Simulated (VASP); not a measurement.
Write the native input for VASP 6.6.1 that does the following.

```
Task                   : single point
Functional             : PBEsol
Potentials or basis    : VASP PAW PBE potentials, release 64 (Ba_sv, Ti_sv, O)
Cutoff                 : 600 eV
k mesh                 : 8 × 8 × 8
Occupations            : gaussian, width 0.02 eV
Spin                   : no spin polarisation
Dipole correction      : no
Further INCAR settings : ALGO = Normal; EDIFF = 1e-06; NBANDS = 28
```

The structure of BaTiO3 lies in POSCAR:

```
BaTiO3
1.0
    3.9568015222      0.0000000000      0.0000000000
    0.0000000000      3.9568015222      0.0000000000
    0.0000000000      0.0000000000      3.9568015222
Ba Ti O
1 1 3
Direct
    0.0000000000      0.0000000000      0.0000000000
    0.5000000000      0.5000000000      0.5000000000
    0.5000000000      0.5000000000      0.0000000000
    0.0000000000      0.5000000000      0.5000000000
    0.5000000000      0.0000000000      0.5000000000
```

These files were run (other wordings do the same):

INCAR

```
ALGO     = Normal         # electronic algorithm
EDIFF    = 1E-6           # SCF threshold, eV
ENCUT    = 600            # plane-wave cutoff, eV
GGA      = PS             # functional
GGA_COMPAT= F            
ISIF     = 2              # what is computed and relaxed
ISMEAR   = 0              # smearing method
LASPH    = T              # aspherical terms in the spheres
LCHARG   = F              # write CHGCAR
LREAL    = F              # projectors in reciprocal space
LWAVE    = F              # write WAVECAR
NBANDS   = 28             # bands
NELM     = 120            # most SCF steps
PREC     = Accurate       # precision mode
SIGMA    = 0.02           # smearing width, eV
```

KPOINTS

```
k-points
0
Gamma
  8 8 8
```

Potentials or basis: VASP PAW PBE potentials, release 64 (Ba_sv, Ti_sv, O).

Run with:

```sh
$ cat potpaw_PBE.64/Ba_sv/POTCAR potpaw_PBE.64/Ti_sv/POTCAR potpaw_PBE.64/O/POTCAR > POTCAR
$ mpirun -np 1 vasp_std > vasp.out
```

Results of the run:

* Pressure: 3.8 GPa
* Band gap on the k mesh: 1.76 eV (least direct gap 1.87 eV)

Caveat: the cell stands under pressure; the PAW data sets were made with another functional, which shifts forces and pressure a little; spin-orbit coupling is left out, which moves the levels of the heavy elements.

Run time: 79 s on 1 thread of Intel Xeon 8481C (shared host), peak memory 0.22 GiB.
